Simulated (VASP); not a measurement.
The system is AlN.

```
CELL_PARAMETERS angstrom
2.08218 1.20215 4.08200
-2.08218 1.20215 4.08200
0.00000 -2.40429 4.08200
ATOMIC_POSITIONS crystal
Al 0.33916 0.33916 0.33916
Al 0.47817 0.47817 0.47817
N 0.68845 0.68845 0.68845
N 0.02456 0.02456 0.02456
```

The cell was generated, and may not be a known phase.

| Property | Result |
| --- | --- |
| Program | VASP 6.6.1 |
| Task | relaxation of cell and atoms |
| Functional | PBE |
| Potentials or basis | VASP PAW PBE potentials, release 64 (Al, N) |
| Cutoff | 600 eV |
| k mesh | 6 × 6 × 6 |
| Occupations | gaussian, width 0.1 eV |
| Spin | no spin polarisation |

At the start: pressure 11.4 GPa; volume 15.33 Å³/atom.

Question: How do energy, volume and symmetry change on relaxing?

Answer: Over 50 steps the energy falls by 4156.8 meV/atom and the volume is 10.23 Å³/atom (-33.2 %); space group R3m (No. 160, to 0.1 Å) before and after.

Step by step:
```csv
step,energy change (eV),largest force (eV/Å),pressure (GPa),volume (Å³)
1,0.0000,21.8427,11.43,61.31
3,-3.5067,3.9272,0.42,67.17
5,-5.5902,2.4401,-15.55,64.50
7,-5.8699,2.0050,-16.47,63.24
9,-6.9800,1.6328,-3.86,51.80
11,-7.2179,1.3306,3.74,49.46
13,-7.5799,3.2524,12.82,50.75
15,-7.6768,1.9713,9.87,50.82
17,-7.9849,2.3958,6.29,53.89
19,-7.9629,2.8298,5.79,54.98
21,-8.5063,3.0483,-5.57,59.46
23,-8.7844,3.0523,-8.69,60.35
25,-10.7040,3.1382,-11.67,55.53
27,-11.2281,2.1822,-12.39,52.91
29,-12.2192,12.2798,33.80,37.83
31,-12.5885,7.3969,14.63,40.83
33,-14.2321,8.2121,44.92,34.06
35,-15.6346,2.6540,50.39,33.73
37,-16.1334,1.5058,30.88,35.47
39,-16.5391,0.9842,2.29,39.44
41,-16.5572,0.8472,0.93,39.75
43,-16.5916,0.6980,-1.55,40.58
45,-16.6250,0.0623,1.19,40.53
47,-16.6268,0.0458,0.37,40.77
49,-16.6272,0.0565,-0.22,40.93
50,-16.6273,0.0141,-0.05,40.92
```

Final structure:
```
CELL_PARAMETERS angstrom
1.51381 0.87400 5.15510
-1.51381 0.87400 5.15510
0.00000 -1.74799 5.15510
ATOMIC_POSITIONS crystal
Al 0.32273 0.32273 0.32273
Al 0.49061 0.49061 0.49061
N 0.61109 0.61109 0.61109
N 0.10591 0.10591 0.10591
```

Caveat: the volume moved by over 15 % at a fixed basis, so the end points are rough.

Cost: the PBE cell relaxation behind this (4 atoms in its input) needed 13 min of wall time on one MPI rank of Intel Xeon 6975P-C (Granite Rapids). Launch command: `mpirun -np 1 vasp_std > vasp.out`. The host was shared with other jobs.
